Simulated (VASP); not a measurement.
Set up this calculation in VASP 6.6.1, as the native input.

```
Task                   : relaxation of cell and atoms
Functional             : PBE
Potentials or basis    : VASP PAW PBE potentials, release 64 (Co, Si)
Cutoff                 : 600 eV
k mesh                 : 10 × 10 × 10
Occupations            : gaussian, width 0.1 eV
Spin                   : no spin polarisation
Dipole correction      : no
Further INCAR settings : ALGO = Normal; EDIFF = 1e-07; IBRION = 2; EDIFFG = -0.01; NSW = 100; ISIF = 3
```

The structure of CoSi4 lies in POSCAR:

```
CoSi4
1.0
    4.2999515896      0.0000000000      0.0000000000
    0.0000000000      4.2999515896      0.0000000000
    0.0000000000      0.0000000000      4.2999515896
Co Si
1 4
Direct
    0.0000000000      0.0000000000      0.0000000000
    0.2897632193      0.2897632193      0.2897632193
    0.7102367807      0.7102367807      0.2897632193
    0.2897632193      0.7102367807      0.7102367807
    0.7102367807      0.2897632193      0.7102367807
```

The cell was generated, and may not be a known phase.

One way to write it, as run:

INCAR

```
PREC = Accurate ; ENCUT = 600
EDIFF = 1E-7 ; ISMEAR = 0
SIGMA = 0.1 ; LREAL = False
LASPH = True ; NELM = 100
ALGO = Normal ; ISIF = 3
LWAVE = False ; LCHARG = False
GGA = PE ; IBRION = 2
NSW = 100 ; EDIFFG = -0.01
```

KPOINTS

```
regular mesh
0
Gamma
  10 10 10
```

Potentials or basis: VASP PAW PBE potentials, release 64 (Co, Si).

Launch:

```bash
$ cat potpaw_PBE.64/Co/POTCAR potpaw_PBE.64/Si/POTCAR > POTCAR
$ mpirun -np 1 vasp_std > vasp.out
```

Results of the run:

```yaml
Relaxed_volume: 15.76 Å³/atom
Relaxed_cell: a = 4.287 Å, b = 4.287 Å, c = 4.287 Å, α = 90.00°, β = 90.00°, γ = 90.00°
Space_group_after_relaxing_to_0.1_Å: P-43m (No. 215)
Energy_gained_by_relaxing: 4.4 meV/atom
Ionic_steps: 5
Pressure_after_relaxing: -0.1 GPa
Largest_force_after_relaxing: 0.005 eV/Å
Band_gap_on_the_k_mesh: zero (an odd number of electrons rules out a gap without spin polarisation)
```

Caveat: the run has no spin polarisation.

Run time: 7 min on 1 thread of Intel Xeon 8259CL, on a shared host, peak memory 0.27 GiB.
